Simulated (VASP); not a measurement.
Runs of VASP 6.6.1 on InAs. The structure is that of space group F-43m (No. 216), or close to it. The cells are those of the table. 

| cell | k mesh | smearing | gap on the mesh (eV) | pressure (GPa) |
| --- | --- | --- | --- | --- |
| a = 4.306 Å, angles 60.0°, 2 atoms | 6 × 6 × 6 | gaussian 0.05 eV | none | 0.1 |
| a = 4.306 Å, angles 60.0°, 2 atoms | 8 × 8 × 8 | fermi-dirac 0.15 eV | none | (a) |
| a = 4.252 Å, angles 60.0°, 2 atoms | 6 × 6 × 6 | gaussian 0.05 eV | none | 2.4 |
| a = 4.279 Å, angles 60.0°, 2 atoms | 6 × 6 × 6 | gaussian 0.05 eV | none | 1.2 |

Alike in all rows: task single point; level PBEsol; potentials or basis VASP PAW PBE potentials, release 64 (In_d, As); no spin polarisation; cutoff (eV) 500.

Task: Fill in the values left out.

Result: (a) 0.0.

Caveats: semilocal functionals underestimate gaps, and a narrow one can read as zero; the PAW data sets were made with another functional, which shifts forces and pressure a little; spin-orbit coupling is left out, which moves the levels of the heavy elements.

A k mesh can miss the band edges, and the runs leave out spin-orbit coupling on As, In.

A gap of «none» marks levels without a gap at the run's occupations.

Time and hardware: 4 timed runs behind this (PBEsol single point; inputs of 2 atoms) took 9.8 to 15 s of wall time each, on one MPI rank of Intel Xeon (Emerald Rapids) or Intel Xeon 8481C. Launch command: `mpirun -np 1 vasp_std > vasp.out`. The hosts were shared with other jobs.
